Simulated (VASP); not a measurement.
Runs of VASP 6.6.1 on B2SbAs. Symmetry: R3m, No. 160, trigonal system. Conventional cell: a = 3.555 Å, b = 3.555 Å, c = 17.436 Å, α = 90.00°, β = 90.00°, γ = 120.00°. As (site symmetry 3m) has 4 B at 2.06 to 2.16 Å within 2.7 Å. Within 2.9 Å of Sb (site symmetry 3m) lie 4 B at 2.21 to 2.28 Å. Within 2.9 Å of B (site symmetry 3m) lie 3 As at 2.16 Å and 1 Sb at 2.28 Å. B (site symmetry 3m) has 1 As at 2.06 Å and 3 Sb at 2.21 Å within 2.7 Å. 

```tsv
level	potentials or basis	k mesh	cutoff (eV)	gap on the mesh (eV)	pressure (GPa)	largest force (eV/Å)
PBE	VASP PAW PBE potentials, release 64 (As, Sb, B)	6 × 6 × 6	500	0.81	(c)	0.07
r2SCAN	VASP PAW PBE potentials, release 64 (As, Sb, B)	4 × 4 × 4	550	0.94	0.5	0.07
PBE	VASP PAW PBE potentials, release 64 (As, Sb, B)	4 × 4 × 4	500	(a)	(b)	0.07
LDA	VASP PAW LDA potentials, release 64 (As, Sb, B)	4 × 4 × 4	500	0.79	-3.2	0.07
```

Alike in all rows: task single point; no spin polarisation; cell as given; smearing gaussian 0.01 eV.

**Question.** Fill in the values left out.

**Answer.** (a) 0.80; (b) 2.4; (c) 2.3.

Caveats: some runs use coarse meshes; spin-orbit coupling is left out, which moves the levels of the heavy elements; the PAW data sets were made with another functional, which shifts forces and pressure a little (at least some runs); semilocal functionals underestimate gaps, and a narrow one can read as zero (at least some runs).

A k mesh can miss the band edges, and the runs leave out spin-orbit coupling on As, Sb.

Wall times with 4 atoms in the input: LDA single point, 36 s; PBE single point (2 runs), 25 to 67 s each; r2SCAN single point, 2 min. They ran on one MPI rank of Intel Xeon 8481C. Launch command: `mpirun -np 1 vasp_std > vasp.out`. This isn't a like-for-like benchmark. The hosts were shared, so the times are rough.
